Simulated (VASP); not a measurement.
Set up this calculation in VASP 6.6.1, as the native input.

- Task: single point
- Functional: PBE
- Potentials or basis: VASP PAW PBE potentials, release 64 (Al, N)
- Cutoff: 600 eV
- k mesh: 8 × 6 × 8
- Occupations: gaussian, width 0.02 eV
- Spin: no spin polarisation
- Dipole correction: no
- Further INCAR settings: ALGO = Normal; EDIFF = 1e-06; NBANDS = 16

The structure of AlN lies in POSCAR:

```
AlN
1.0
    3.1130547206      0.0000000000      0.0000000000
    0.0000000000      4.4025242180      0.0000000000
    0.0000000000      0.0000000000      3.1130547206
Al N
2 2
Direct
    0.0000000000      0.0000000000      0.0000058500
    0.5000000000      0.5000000000      0.5000058500
    0.5000000000      0.2500000000      0.0000058500
    0.0000000000      0.7500000000      0.5000058500
```

These files were run (other wordings do the same):

INCAR

```
PREC = Accurate ; ENCUT = 600
EDIFF = 1E-6 ; ISMEAR = 0
SIGMA = 0.02 ; LREAL = False
LASPH = True ; NELM = 120
ALGO = Normal ; ISIF = 2
LWAVE = False ; LCHARG = False
GGA = PE ; NBANDS = 16
GGA_COMPAT = False
```

KPOINTS

```
regular mesh
0
Gamma
  8 6 8
```

Potentials or basis: VASP PAW PBE potentials, release 64 (Al, N).

Command:

```bash
$ cat potpaw_PBE.64/Al/POTCAR potpaw_PBE.64/N/POTCAR > POTCAR
$ mpirun -np 1 vasp_std > vasp.out
```

Results of the run:

| Quantity | Value |
| --- | --- |
| Pressure | -0.3 GPa |
| Band gap on the k mesh | 3.31 eV |

Wall time 36 s on 1 thread of Intel Xeon 8481C, on a shared host, peak memory 0.19 GiB.
